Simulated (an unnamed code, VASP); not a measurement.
# Two plane-wave programs on Ge

```
CELL_PARAMETERS angstrom
4.14900 0.00000 0.00000
-2.07450 3.59314 0.00000
0.00000 0.00000 28.00000
ATOMIC_POSITIONS crystal
Ge 0.33333 0.66667 0.51020
Ge 0.66667 0.33333 0.48980
```

Alike in both runs: task single point; functional LDA; k mesh 12 × 12 × 1; occupations gaussian, width 0.1 eV; no spin polarisation.

```csv
,VASP,unnamed code
version,VASP 6.6.1,unnamed code
potentials or method,"VASP PAW LDA potentials, release 64 (Ge_d), cutoff 520 eV","scalar-relativistic, plane waves, PAW"
valence electrons in the cell,28,28
```

```csv
,VASP,unnamed code,unnamed code less VASP
gap on the k mesh at the Fermi level (eV),none,none,-
rms of the force components (eV/Å),0.008,0.006,-0.0029
```

LDA's correlation is that of Perdew and Zunger in VASP and of Perdew and Wang (1992) in the unnamed code. Atom by atom the forces differ by 0.003 eV/Å (rms over components). A gap of «none» marks a metal or a gap that the smearing closes.

Run times:

- unnamed code: 6.4 s of wall time on 1 thread of an Arm Neoverse V2, started by `dft run input.yaml --threads 1 --pin off --max-ram 3072MiB --backend cpu --events-out ev --progress --plain --runs-dir out`.

Each time is that of a single run on a host shared with other jobs, which can slow it. A time includes anything else that the run computed. The unnamed code was a development build.
